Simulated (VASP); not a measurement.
Wanted: the native input for a VASP 6.6.1 run.

```
Task                   : single point
Functional             : PBE
Potentials or basis    : VASP PAW PBE potentials, release 64 (Co, Sn_d)
Cutoff                 : 600 eV
k mesh                 : 4 × 4 × 4
Occupations            : gaussian, width 0.1 eV
Spin                   : collinear spin, ferrimagnetic start
Starting moments       : [-3.0, 3.0, -3.0, 0.0, 0.0] μB
Dipole correction      : no
Further INCAR settings : ALGO = Normal; EDIFF = 1e-06; NBANDS = 40
```

The structure of Co3Sn2 lies in POSCAR:

```
Co3Sn2
1.0
    4.0569774006      0.0000000000     -1.1894033284
   -0.5546502407      3.0266662861      3.4205418657
   -0.5546502407     -3.0266662861      3.4205418657
Co Sn
3 2
Direct
    0.1417070643      0.8841809156      0.8841809156
    0.8580639580      1.1127273314      1.1127273314
    0.0004827589      0.4982106601      0.4982106601
    0.4998731094     -0.0012907629      0.4985592458
    0.4998731094      0.4985592458     -0.0012907629
```

The cell was generated, and may not be a known phase.

The input as run:

INCAR

```
ALGO = Normal
EDIFF = 1E-6
ENCUT = 600
GGA = PE
GGA_COMPAT = F
ISIF = 2
ISMEAR = 0
ISPIN = 2
LASPH = T
LCHARG = F
LMAXMIX = 4
LORBIT = 11
LREAL = F
LWAVE = F
MAGMOM = -3 3 -3 0 0
NBANDS = 40
NELM = 200
PREC = Accurate
SIGMA = 0.1
```

KPOINTS

```
k-points
0
Gamma
  4 4 4
```

Potentials or basis: VASP PAW PBE potentials, release 64 (Co, Sn_d).

Command:

```bash
$ cat potpaw_PBE.64/Co/POTCAR potpaw_PBE.64/Sn_d/POTCAR > POTCAR
$ mpirun -np 1 vasp_std > vasp.out
```

It gave:

| Property | Result |
| --- | --- |
| Pressure | -0.1 GPa |
| Largest force | 0.022 eV/Å |
| Net moment | -3.14 μB per cell |
| Site moments | Co -1.05, -1.06, -1.18; Sn +0.04 μB |
| Valence electrons inside the program's atomic spheres | Co 8.19, 8.20, 8.18; Sn 12.41 |

Caveat: the k points lie up to 0.41 Å⁻¹ apart.

It took 7.3 min on 1 thread of Oxide Virtual Turin-like Processor (shared host), peak memory 0.32 GiB.
